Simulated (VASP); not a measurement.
Write the native input for VASP 6.6.1 that does the following.

```
Task                   : relaxation of cell and atoms
Functional             : PBE
Potentials or basis    : VASP PAW PBE potentials, release 64 (Ta_pv, N)
Cutoff                 : 600 eV
k mesh                 : 16 × 16 × 16
Occupations            : gaussian, width 0.1 eV
Spin                   : no spin polarisation
Dipole correction      : no
Further INCAR settings : ALGO = Normal; EDIFF = 1e-07; IBRION = 2; EDIFFG = -0.003; NSW = 50; ISIF = 3
```

The structure of TaN lies in POSCAR:

```
TaN
1.0
    0.0000000000      2.2174649028      2.2174649028
    2.2174649028      0.0000000000      2.2174649028
    2.2174649028      2.2174649028      0.0000000000
Ta N
1 1
Direct
    0.5000000000      0.5000000000      0.5000000000
    0.0000000000      0.0000000000      0.0000000000
```

These files were run (other wordings do the same):

INCAR

```
SYSTEM = TaN
PREC = Accurate
ENCUT = 600
EDIFF = 1E-7
ISMEAR = 0
SIGMA = 0.1
LREAL = .FALSE.
LASPH = .TRUE.
NELM = 120
ALGO = Normal
ISIF = 3
LWAVE = .FALSE.
LCHARG = .FALSE.
GGA = PE
IBRION = 2
NSW = 50
EDIFFG = -0.003
GGA_COMPAT = .FALSE.
NELMIN = 4
```

KPOINTS

```
regular mesh
0
G
  16 16 16
  0 0 0
```

Potentials or basis: VASP PAW PBE potentials, release 64 (Ta_pv, N).

Launch:

```bash
$ cat potpaw_PBE.64/Ta_pv/POTCAR potpaw_PBE.64/N/POTCAR > POTCAR
$ mpirun -np 1 vasp_std > vasp.out
```

Results of the run:

```json
{"Relaxed volume": "10.80 Å³/atom", "Relaxed cell": "a = 3.126 Å, b = 3.126 Å, c = 3.126 Å, α = 60.00°, β = 60.00°, γ = 60.00°", "Space group after relaxing (to 0.1 Å)": "Fm-3m (No. 225)", "Energy gained by relaxing": "1.1 meV/atom", "Ionic steps": "3", "Pressure after relaxing": "0.0 GPa", "Band gap on the k mesh": "zero (bands 8 and 9 overlap by 3.92 eV)"}
```

Caveat: the highest band is partly filled, so the run has too few bands; spin-orbit coupling is left out, which moves the levels of the heavy elements.

Wall time 110 s on 1 thread of Intel Xeon 8481C, with other jobs on the host, peak memory 0.21 GiB.
